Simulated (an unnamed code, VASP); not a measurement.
# SiNi3: VASP beside the unnamed code

POSCAR

```
SiNi3
1.0
    7.0840000000      0.0000000000      0.0000000000
    0.0000000000      3.5420000000      0.0000000000
    0.0000000000      0.0000000000      3.5420000000
Si Ni
2 6
Direct
    0.0000000000      0.0000000000      0.0000000000
    0.5000000000      0.0000000000      0.0000000000
    0.0000000000      0.5000000000      0.5000000000
    0.2500000000      0.0000000000      0.5000000000
    0.2500000000      0.5000000000      0.0000000000
    0.5000000000      0.5000000000      0.5000000000
    0.7500000000      0.0000000000      0.5000000000
    0.7500000000      0.5000000000      0.0000000000
```

The input INCAR.step1:

```
PREC = Accurate
ENCUT = 660
ISMEAR = -1
SIGMA = 0.05
LREAL = False
LASPH = True
NELM = 120
NBANDS = 44
GGA = PE
ALGO = Normal
EDIFF = 1E-5
LWAVE = True
LCHARG = False
GGA_COMPAT = False
```

File INCAR.step2:

```
PREC = Accurate
ENCUT = 660
EDIFF = 1E-6
ISMEAR = -1
SIGMA = 0.05
LREAL = False
LASPH = True
NELM = 120
ALGO = Normal
ISIF = 2
LWAVE = False
LCHARG = True
METAGGA = R2SCAN
LMIXTAU = True
LELF = True
LVHAR = True
NBANDS = 44
ISTART = 1
GGA_COMPAT = False
```

Contents of KPOINTS:

```
Automatic mesh
0
Gamma
  4 8 8
```

Input for the unnamed code:

```yaml
crystal:
  lattice:
    - [7.084, 0.0, 0.0]
    - [0.0, 3.542, 0.0]
    - [0.0, 0.0, 3.542]
  atoms:
    - { symbol: Si, position: [0.0, 0.0, 0.0] }
    - { symbol: Ni, position: [0.0, 0.5, 0.5] }
    - { symbol: Ni, position: [0.25, 0.0, 0.5] }
    - { symbol: Ni, position: [0.25, 0.5, 0.0] }
    - { symbol: Si, position: [0.5, 0.0, 0.0] }
    - { symbol: Ni, position: [0.5, 0.5, 0.5] }
    - { symbol: Ni, position: [0.75, 0.0, 0.5] }
    - { symbol: Ni, position: [0.75, 0.5, 0.0] }
  symmetry: { tolerance: 0.0003 }
hamiltonian:
  xc: r2scan
  pseudopotentials: { kind: paw, paw: { folder: soft_1 } }
basis:
  ecutwfc: 500
magnetization:
  spin_polarized: false
scf:
  occupations: { method: fermi_dirac, width: 0.05 }
kpoints:
  mp_grid: { grid: [4, 8, 8], shift: [0, 0, 0] }
output:
  forces: true
  stress: true
  eigenvalues: true
  write_density: true
  write_potential: true
  elf: true
  volumetric_format: npy
```

Alike in both runs: task single point; functional r2SCAN; k mesh 4 × 8 × 8; occupations fermi-dirac, width 0.05 eV; no spin polarisation.

|  | VASP | unnamed code |
| --- | --- | --- |
| version | VASP 6.6.1 | unnamed code |
| potentials or method | VASP PAW PBE potentials, release 64 (Si, Ni) | PAW plane waves |
| plane-wave cutoff (eV) | 660 | 500 |
| valence electrons in the cell | 68 | 116 |

```csv
,VASP,unnamed code,unnamed code less VASP
pressure (GPa),-13.3,-13.3,+0.02
```

VASP's potentials were made for PBE, not for r2SCAN. With one functional, cell and mesh, what is left measures potentials, basis and numerics. VASP's potentials hold 68 valence electrons a cell and the unnamed code's 116, so a difference there can come from the potentials and not from the codes.

Cost of the runs:

|  | VASP | unnamed code |
| --- | --- | --- |
| wall time | not given | 16 s |
| run on | 1 core | 2 threads |
| processor | virtual AMD Turin | Intel Xeon 6975P-C (Granite Rapids) |
| launch command | `mpirun -np 1 vasp_std > vasp.out` | `dft run input.yaml --threads 2 --pin off --max-ram 5632MiB --backend cpu --events-out ev --progress --plain --runs-dir out` |

Each run was timed once on a host shared with other jobs, which can slow it. A time includes anything else that the run computed. The unnamed code was a development build.
